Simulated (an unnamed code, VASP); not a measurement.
Sc in VASP and in the unnamed code

File INCAR:

```
SYSTEM = Sc
PREC = Accurate ; ENCUT = 600
EDIFF = 1E-7 ; ISMEAR = -1
SIGMA = 0.1 ; LREAL = .False.
LASPH = .True. ; NELM = 80
ALGO = Normal ; ISIF = 3
LWAVE = .False. ; LCHARG = .False.
IBRION = 2 ; NSW = 80
EDIFFG = -0.01
```

The input KPOINTS:

```
Automatic mesh
0
Gamma
  7 7 10
  0 0 0
```

The input POSCAR:

```
Sc
1.0
    5.2083761254      0.0000000000      0.0000000000
   -2.6041880627      4.5105860371      0.0000000000
    0.0000000000      0.0000000000      3.1927345649
Sc
3
Direct
    0.0000000000      0.0000000000      0.0000000000
    0.3333333333      0.6666666667      0.5000000000
    0.6666666667      0.3333333333      0.5000000000
```

Input for the unnamed code:

```yaml
crystal:
  lattice:
    - [5.2083761254, 0.0, 0.0]
    - [-2.6041880627, 4.5105860371, 0.0]
    - [0.0, 0.0, 3.1927345649]
  atoms:
    - { symbol: Sc, position: [0.0, 0.0, 0.0] }
    - { symbol: Sc, position: [0.3333333333, 0.6666666667, 0.5] }
    - { symbol: Sc, position: [0.6666666667, 0.3333333333, 0.5] }
hamiltonian:
  xc: lda
  pseudopotentials:
    kind: paw
    paw:
      Sc: "pseudopotentials/Sc.paw"
basis:
  ecutwfc: 420
  fft_grid_basis: typed
kpoints:
  mp_grid: { grid: [7, 7, 10], shift: [0, 0, 0] }
magnetization:
  spin_polarized: false
scf:
  occupations: { method: fermi_dirac, width: 0.1 }
relax:
  max_steps: 60
  f_tol: 0.01
  cell: {}
output:
  write_density: true
  write_potential: true
  elf: true
  volumetric_format: npy
```

Alike in both runs: task relaxation of cell and atoms; functional LDA; k mesh 7 × 7 × 10; occupations fermi-dirac, width 0.1 eV; no spin polarisation.

|  | VASP | unnamed code |
| --- | --- | --- |
| version | VASP 6.6.1 | unnamed code |
| potentials or method | VASP PAW LDA potentials, release 64 (Sc_sv), cutoff 600 eV | plane waves (420 eV) with PAW, scalar-relativistic |
| valence electrons in the cell | 33 | 33 |

The unnamed code gave:

```
relaxed volume (Å³/atom)                                     : 22.36
relaxed cell length with the largest relative difference (Å) : 3.135
```

Task: What did VASP give for the same quantities?

Result: Relaxed volume (Å³/atom): 22.40; relaxed cell length with the largest relative difference (Å): 3.137.

LDA's correlation is that of Perdew and Zunger in VASP and of Perdew and Wang (1992) in the unnamed code.
